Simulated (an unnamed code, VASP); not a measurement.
**Two plane-wave programs on Be**

```
Be
1.0
     0.00000    1.80985    4.27795
     1.13498    0.00000    4.27795
     1.13498    1.80985    0.00000
Be
2
Cartesian
  1.1350 1.8099 7.3421
  1.1350 1.8099 1.2138
```

Alike in both runs: functional PBEsol; k mesh 28 × 28 × 28; occupations gaussian, width 0.1 eV; no spin polarisation.

The unnamed code relaxed the structure, and its values are those at the end. VASP's run is a single point on that final structure, the one shown.

|  | VASP | unnamed code |
| --- | --- | --- |
| version | VASP 6.6.1 | unnamed code |
| potentials or method | VASP PAW PBE potentials, release 64 (Be) | scalar-relativistic, plane waves, PAW |
| plane-wave cutoff (eV) | 520 | 420 |
| valence electrons in the cell | 4 | 4 |

|  | VASP | unnamed code | unnamed code less VASP |
| --- | --- | --- | --- |
| gap on the k mesh at the Fermi level (eV) | none | none | - |
| pressure (GPa) | 0.3 | 0.0 | -0.32 |
| rms of the force components (eV/Å) | 0.008 | 0.000 | -0.0078 |

VASP's potentials were made for PBE, not for PBEsol. A gap of «none» marks a metal or a gap that the smearing closes. With one functional, cell and mesh, what is left measures potentials, basis and numerics.
